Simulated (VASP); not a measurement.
## TlAs: single point with PBE

The system is TlAs, a slab with vacuum.

```
Tl As
1.0
     3.87182    0.00000    0.00000
     0.00000    3.87182    0.00000
     0.00000    0.00000   16.00000
Tl As
1 1
Direct
  0.00000 0.00000 0.50000
  0.50000 0.50000 0.50000
```

This cell differs from its parent crystal: plane stretched by 0.97.

| Property | Result |
| --- | --- |
| Program | VASP 6.6.1 |
| Task | single point |
| Functional | PBE |
| Potentials or basis | VASP PAW PBE potentials, release 64 (Tl_d, As) |
| Cutoff | 400 eV |
| k mesh | 8 × 8 × 1 |
| Occupations | fermi-dirac, width 0.05 eV |
| Spin | no spin polarisation |
| Dipole correction | yes |
| Further INCAR settings | ALGO = Normal; EDIFF = 1e-06; NBANDS = 16; NELMDL = -8 |

```
Band gap on the k mesh : zero (bands 9 and 10 overlap by 2.43 eV)
```

Levels at points of the mesh, in eV from the Fermi level:
| k point | band 7 | band 8 | band 9 | band 10 | band 11 | band 12 |
| --- | --- | --- | --- | --- | --- | --- |
| (0.00, 0.00, 0.00) | -2.23 | -2.04 | -1.10 | -1.10 | 3.80 | 4.36 |
| (0.50, 0.00, 0.00) | -7.04 | -0.24 | 1.32 | 1.74 | 3.61 | 4.09 |
| (0.50, 0.50, 0.00) | -4.82 | -3.86 | -3.86 | 0.14 | 3.53 | 6.26 |

Wall time 52 s on 1 thread of Intel Xeon 8481C, on a shared host, peak memory 0.28 GiB.

Caveat: the cell differs from its parent crystal (plane stretched by 0.97); spin-orbit coupling is left out, which moves the levels of the heavy elements.
